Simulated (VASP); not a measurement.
Runs of VASP 6.6.1 on ZnO. The structure is that of space group P6_3mc (No. 186), or close to it. The cells are those of the table. 

```tsv
task	cell	cutoff (eV)	gap on the mesh (eV)	pressure (GPa)
single point	a = 3.279, b = 3.279, c = 5.293 Å, angles 90.0, 90.0, 120.0°, 4 atoms	520	0.73	0.9
single point	a = 3.213, b = 3.213, c = 5.185 Å, angles 90.0, 90.0, 120.0°, 4 atoms	520	0.82	10.3
single point	a = 3.246, b = 3.246, c = 5.240 Å, angles 90.0, 90.0, 120.0°, 4 atoms	520	0.77	(a)
single point	a = 3.344, b = 3.344, c = 5.397 Å, angles 90.0, 90.0, 120.0°, 4 atoms	520	(c)	-5.9
single point	a = 3.312, b = 3.312, c = 5.346 Å, angles 90.0, 90.0, 120.0°, 4 atoms	520	0.68	(b)
relaxation of shape and atoms at fixed volume	relaxed from a = 3.213, b = 3.213, c = 5.185 Å, angles 90.0, 90.0, 120.0°, 4 atoms	600	0.82	10.2
```

Alike in all rows: level PBE; potentials or basis VASP PAW PBE potentials, release 64 (Zn, O); no spin polarisation; k mesh 12 × 12 × 6; smearing gaussian 0.02 eV.

**Question.** Fill in the values left out.

**Answer.** (a) 5.3; (b) -2.8; (c) 0.64.

Caveats: semilocal functionals underestimate gaps, and a narrow one can read as zero (at least some runs); the cell stands under pressure (at least some runs); the cell stands under tension (at least some runs); the relaxation stopped at its first step, so nothing moved (at least some runs).

Wall time of the runs with 4 atoms in the input: PBE single point (5 runs), 28 to 46 s each; PBE cell relaxation, 49 s. They ran on one MPI rank of Intel Xeon 6975P-C (Granite Rapids). Launch command: `mpirun -np 1 vasp_std > vasp.out`. Each time covers all that its run computed. The hosts were shared with other jobs, which can slow a run.
